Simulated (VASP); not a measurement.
GaSb: single point with PBEsol

GaSb:

```xyz
2
Lattice="0.0176 3.0688 3.0468 3.0688 0.0176 3.0468 3.0865 3.0865 0.0000" Properties=species:S:1:pos:R:3 pbc="T T T"
Ga    0.0000    0.0000    0.0052
Sb    1.5432    1.5432    1.5182
```

This cell differs from its parent crystal: strained cell.

| Quantity | Value |
| --- | --- |
| Program | VASP 6.6.1 |
| Task | single point |
| Functional | PBEsol |
| Potentials or basis | VASP PAW PBE potentials, release 64 (Ga_d, Sb) |
| Cutoff | 500 eV |
| k mesh | 10 × 10 × 10 |
| Occupations | gaussian, width 0.1 eV |
| Spin | no spin polarisation |

| Quantity | Value |
| --- | --- |
| Pressure | -0.2 GPa |
| Band gap on the k mesh | 0.01 eV |

Stress tensor (GPa, compression positive):
```
-0.29 -0.44  0.00
-0.44 -0.29  0.00
 0.00  0.00  0.01
```

Levels at points of the mesh, in eV from the valence-band top:
| k point | band 5 | band 6 | band 7 | band 8 | band 9 | band 10 | band 11 | band 12 | band 13 | band 14 |
| --- | --- | --- | --- | --- | --- | --- | --- | --- | --- | --- |
| (0.00, 0.00, 0.00) | -14.97 | -11.52 | -0.09 | -0.07 | 0.00 | 0.01 | 2.69 | 2.72 | 2.78 | 5.60 |
| (0.50, 0.00, 0.00) | -14.97 | -9.87 | -6.41 | -1.25 | -1.17 | 0.26 | 3.63 | 3.70 | 6.26 | 9.23 |
| (0.50, 0.50, 0.00) | -14.97 | -9.05 | -6.83 | -2.70 | -2.58 | 0.76 | 1.12 | 8.59 | 8.65 | 9.94 |
| (0.00, 0.00, 0.50) | -14.97 | -9.91 | -6.42 | -1.17 | -1.15 | 0.36 | 3.70 | 3.72 | 6.32 | 9.14 |
| (0.50, 0.00, 0.50) | -14.97 | -9.08 | -6.86 | -2.60 | -2.59 | 0.83 | 1.15 | 8.60 | 8.61 | 9.92 |

It took 2.6 min on 1 thread of Intel Xeon 8259CL, on a shared host, peak memory 0.29 GiB.

Caveat: the cell differs from its parent crystal (strained cell); the smearing spreads over this small gap; semilocal functionals underestimate gaps, and a narrow one can read as zero; the PAW data sets were made with another functional, which shifts forces and pressure a little; spin-orbit coupling is left out, which moves the levels of the heavy elements. A k mesh can miss the band edges.
